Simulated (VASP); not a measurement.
# Se (P3_121) in VASP: a series of runs, part 2 of 2

VASP 6.6.1. The steps go on from the part before.

**3. Single point, PBE**

INCAR

```
PREC     = Accurate       # precision mode
ENCUT    = 520            # plane-wave cutoff, eV
EDIFF    = 1E-6           # SCF threshold, eV
ISMEAR   = -1             # smearing method
SIGMA    = 0.04           # smearing width, eV
LREAL    = False          # projectors in reciprocal space
LASPH    = True           # aspherical terms in the spheres
NELM     = 100            # most SCF steps
ALGO     = Normal         # electronic algorithm
ISIF     = 2              # what is computed and relaxed
LWAVE    = False          # write WAVECAR
LCHARG   = False          # write CHGCAR
GGA      = PE             # functional
NBANDS   = 16             # bands
```

KPOINTS

```
regular mesh
0
Gamma
  4 4 4
```

POSCAR

```
Se
1.0
    4.3662000000      0.0000000000      0.0000000000
   -2.1831000000      3.7812401180      0.0000000000
    0.0000000000      0.0000000000      4.9536000000
Se
3
Direct
    0.7746000000      0.7746000000      0.0000000000
    0.0000000000      0.2254000000      0.6666666667
    0.2254000000      0.0000000000      0.3333333333
```

Potentials or basis: VASP PAW PBE potentials, release 64 (Se).

Command:

```sh
cat potpaw_PBE.64/Se/POTCAR > POTCAR
mpirun -np 1 vasp_std > vasp.out
```

OUTCAR:

```text
PREC = Accurate
   ENCUT = 520
   EDIFF = 1E-6
   ISMEAR = -1
   LREAL = False
   LASPH = True
   NELM = 100
   ISIF = 2
   GGA = PE

 ion  position               nearest neighbor table
   1  0.775  0.775  0.000-   2 2.37   3 2.37
   2  0.000  0.225  0.667-   1 2.37   3 2.37
   3  0.225  0.000  0.333-   1 2.37   2 2.37

  LATTYP: Found a hexagonal cell.
 ALAT       =     4.3662000000
 C/A-ratio  =     1.1345334616

[... 426 lines left out ...]

  FORCE on cell =-STRESS in cart. coord.  units (eV):
  Direction    XX          YY          ZZ          XY          YZ          ZX
  --------------------------------------------------------------------------------------
  -------------------------------------------------------------------------------------
  Total        1.1654826      1.1654826      2.1288325      0.0000000     -0.0000000      0.0000000
  in kB       22.8327147     22.8327147     41.7054934      0.0000000     -0.0000000      0.0000000
  external PRESSURE =      29.1236409 kB  Pullay stress =       0.0000000 kB

 VOLUME and BASIS-vectors are now :
 -----------------------------------------------------------------------------
  energy-cutoff  :      520.00
  volume of cell :       81.78
      direct lattice vectors                 reciprocal lattice vectors
     4.366200000  0.000000000  0.000000000     0.229032110  0.132231751  0.000000000
    -2.183100000  3.781240118  0.000000000     0.000000000  0.264463501  0.000000000
     0.000000000  0.000000000  4.953600000     0.000000000  0.000000000  0.201873385

 POSITION                                       TOTAL-FORCE (eV/Angst)
 -----------------------------------------------------------------------------------
      1.69103      2.92895      0.00000        -0.217255     -0.376297     -0.000000
     -0.49207      0.85229      3.30240        -0.217255      0.376297      0.000000
      0.98414      0.00000      1.65120         0.434510     -0.000000     -0.000000
 -----------------------------------------------------------------------------------
    total drift:                                0.000000      0.000000      0.000000

  FREE ENERGIE OF THE ION-ELECTRON SYSTEM (eV)
  ---------------------------------------------------
  free  energy   TOTEN  =       -10.4701298451 eV

  energy  without entropy=      -10.4701298138  energy(sigma->0) =      -10.47012983
```

OSZICAR:

```text
N       E                     dE             d eps       ncg     rms          rms(c)
DAV:   1     0.815787551980E+02    0.81579E+02   -0.73178E+03   416   0.945E+02
DAV:   2    -0.527683288360E+01   -0.86856E+02   -0.82073E+02   544   0.152E+02
DAV:   3    -0.105124694333E+02   -0.52356E+01   -0.52177E+01   552   0.433E+01
DAV:   4    -0.105484200753E+02   -0.35951E-01   -0.35948E-01   520   0.421E+00
DAV:   5    -0.105486852941E+02   -0.26522E-03   -0.26521E-03   560   0.356E-01    0.703E+00
DAV:   6    -0.104905575704E+02    0.58128E-01   -0.34978E-02   472   0.117E+00    0.435E+00
DAV:   7    -0.104706144440E+02    0.19943E-01   -0.72069E-02   528   0.165E+00    0.199E-01
DAV:   8    -0.104699743425E+02    0.64010E-03   -0.84976E-03   480   0.562E-01    0.998E-02
DAV:   9    -0.104700817598E+02   -0.10742E-03   -0.28479E-04   600   0.108E-01    0.336E-02
DAV:  10    -0.104701266296E+02   -0.44870E-04   -0.49805E-05   488   0.474E-02    0.665E-03
DAV:  11    -0.104701299299E+02   -0.33003E-05   -0.77016E-06   592   0.167E-02    0.373E-03
DAV:  12    -0.104701298451E+02    0.84738E-07   -0.15355E-06   400   0.797E-03
   1 F= -.10470130E+02 E0= -.10470130E+02  d E =-.313526E-07
```

stdout:

```text
POSCAR found type information on POSCAR Se
 POSCAR found :  1 types and       3 ions
 scaLAPACK will be used
 LDA part: xc-table for (Slater+PW92), standard interpolation
 POSCAR, INCAR and KPOINTS ok, starting setup
 FFT: planning ... GRIDC
 FFT: planning ... GRID_SOFT
 FFT: planning ... GRID
 WAVECAR not read
 entering main loop
```

Run time: 13 s. Hardware: 1 thread of Intel Xeon Platinum 8259CL at 2.50GHz (Skylake/Cascade Lake), shared host; peak memory 0.19 GiB.

What came out:

```
Free energy            : -10.4701 eV
Pressure               : 2.9 GPa
Largest force          : 0.435 eV/Å
Band gap on the k mesh : 1.20 eV (least direct gap 1.63 eV)
```

Forces in eV/Å, atoms in the order of the input:
```
Se  -0.217 -0.376  0.000
Se  -0.217  0.376  0.000
Se   0.435  0.000  0.000
```

Stress tensor (GPa, compression positive):
```
2.28 0.00 0.00
0.00 2.28 0.00
0.00 0.00 4.17
```

Levels at points of the mesh, in eV from the valence-band top:
| k point | band 7 | band 8 | band 9 | band 10 | band 11 | band 12 |
| --- | --- | --- | --- | --- | --- | --- |
| (0.00, 0.00, 0.00) | -2.06 | -2.06 | -0.43 | 1.87 | 1.87 | 2.16 |
| (0.50, 0.00, 0.00) | -2.91 | -1.80 | -1.02 | 1.92 | 2.32 | 4.10 |
| (0.00, 0.00, 0.50) | -1.57 | -1.57 | -1.14 | 1.20 | 1.20 | 1.26 |
| (0.50, 0.00, 0.50) | -1.94 | -1.39 | 0.00 | 1.63 | 2.70 | 2.95 |

A k mesh can miss the band edges. As with any semilocal functional, this PBE gap is likely too small.
